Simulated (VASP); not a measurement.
A run of VASP 6.6.1 is set up as follows.

Contents of INCAR:

```
SYSTEM = B7As8
ALGO = Normal
EDIFF = 1E-7
ENCUT = 520
ISIF = 2
ISMEAR = 0
LASPH = .TRUE.
LCHARG = .FALSE.
LREAL = Auto
LWAVE = .FALSE.
NBANDS = 44
NELM = 80
PREC = Accurate
SIGMA = 0.1
```

Contents of KPOINTS:

```
k-points
0
G
  3 3 3
  0 0 0
```

The input POSCAR:

```
B7As8
1.0
    0.0000000000      4.7318640000      4.7318640000
    4.7318640000      0.0000000000      4.7318640000
    4.7318640000      4.7318640000      0.0000000000
B As
7 8
Direct
    0.0087664185      0.0299517273     -0.0160174722
   -0.0032999680     -0.0306431039      0.5155401761
   -0.0281372203      0.4689643447      0.1878474318
    0.5041238506      0.0011863190      0.0051412086
    0.5031506611      0.0000740723      0.4886149517
    0.5329619575      0.5057707703     -0.0161869614
    0.4723476837      0.4937029044      0.5154114742
    0.1264434058      0.1323199483      0.1430989986
    0.1246825775      0.1252612078      0.6099070049
    0.1631339151      0.6601331949      0.1040121821
    0.1021866858      0.5991785690      0.6339849370
    0.6359448412      0.1329498270      0.1146342118
    0.6196471412      0.1166466323      0.6296970919
    0.6352546269      0.6235066139      0.1429513824
    0.6284027817      0.6215906670      0.6096993701
```

Potentials or basis: VASP PAW LDA potentials, release 64 (B, As).

Launch:

```sh
$ cat potpaw_LDA.64/B/POTCAR potpaw_LDA.64/As/POTCAR > POTCAR
$ mpirun -np 1 vasp_std > vasp.out
```

Task: What does it give for the pressure?

Result: -0.8 GPa.

Task: Estimate the band gap on the k mesh.

Result: Zero (an odd number of electrons rules out a gap without spin polarisation).

Task: Estimate the largest force.

Result: 1.846 eV/Å.

Stress tensor (GPa, compression positive):
```
-2.54 -1.05 -0.55
-1.05 -2.52 -0.55
-0.55 -0.55  2.50
```

Caveat: the k points lie up to 0.38 Å⁻¹ apart, too coarse for converged energies and pressures of a metal; an odd number of electrons without spin polarisation forces a metal; a magnetic or distorted state may lie lower.

Timing: the LDA single point behind this (15 atoms in its input) took 1.9 min of wall time on one MPI rank of Intel Xeon 6975P-C (Granite Rapids). The host was shared with other jobs, which can slow a run.
